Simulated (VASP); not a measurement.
Crystal: NiO.

```
Ni O
1.0
     0.00000    2.08590    2.08590
     2.08590    0.00000    2.08590
     2.08590    2.08590    0.00000
Ni O
1 1
Direct
  0.00000 0.00000 0.00000
  0.50000 0.50000 0.50000
```

Base run:

```yaml
Program: VASP 6.6.1
Functional: PBE
Potentials_or_basis: VASP PAW PBE potentials, release 64 (Ni, O)
Cutoff: 600 eV
k_mesh: 9 × 9 × 9
Occupations: methfessel-paxton, width 0.1 eV
Spin: collinear spin, ferromagnetic start
Starting_moments: "[1.36, 0.24] μB"
Fixed_moment: 1.5 μB
```

Its results: pressure 3.1 GPa; site moments Ni +1.26; O +0.21 μB.

**Question.** After a change of settings the same cell gave: pressure -0.3 GPa; site moments Ni +0.78; O +0.10 μB. Which change was it?
A. fixed moment from 1.5 μB to 1.2 μB; moments at the start from [1.36, 0.24] to [1.1, 0.17]
B. fixed moment from 1.5 μB to 1.8 μB; moments at the start from [1.36, 0.24] to [1.59, 0.32]
C. fixed moment from 1.5 μB to 0.3 μB; moments at the start from [1.36, 0.24] to [0.27, 0.05]
D. fixed moment from 1.5 μB to 0.9 μB; moments at the start from [1.36, 0.24] to [0.84, 0.11]

**Answer.** D.

Caveats: the total moment is fixed, so each spin has its own Fermi level and the state may be an excited one; a cell with one magnetic atom can't hold antiferromagnetic order, which such compounds often take; the cell stands under pressure (at least some runs).

Timing: 5 timed runs behind this (PBE single point; inputs of 2 atoms) took 12 to 37 s of wall time each (median 30 s), on one MPI rank of Intel Xeon (Emerald Rapids) or Intel Xeon 8481C. Launch command: `mpirun -np 1 vasp_std > vasp.out`. The hosts were shared with other jobs.
